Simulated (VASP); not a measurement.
Ge, 2 atoms in the cell. It takes space group Fd-3m (No. 227, cubic). The conventional cell has a = 5.676 Å, b = 5.676 Å, c = 5.676 Å, α = 90.00°, β = 90.00°, γ = 90.00°. Ge (site symmetry -43m) has 4 Ge at 2.46 Å within 3.2 Å. 

| Property | Result |
| --- | --- |
| Program | VASP 6.6.1 |
| Task | single point |
| Functional | PBEsol |
| Potentials or basis | VASP PAW PBE potentials, release 64 (Ge_d) |
| Cutoff | 500 eV |
| k mesh | 12 × 12 × 12 |
| Occupations | gaussian, width 0.1 eV |
| Spin | no spin polarisation |
| Dipole correction | no |
| Further INCAR settings | ALGO = Normal; EDIFF = 1e-06; NBANDS = 21 |

Potentials or basis: VASP PAW PBE potentials, release 64 (Ge_d).

Command:

```console
$ cat potpaw_PBE.64/Ge_d/POTCAR > POTCAR
$ mpirun -np 1 vasp_std > vasp.out
```

Hardware: 1 thread of Intel Xeon 8481C (shared host).

Estimate the wall time of this run.

It took 38 s on 1 thread of Intel Xeon 8481C, on a shared host, peak memory 0.2 GiB. Counts: scf iterations 11, k points 72.
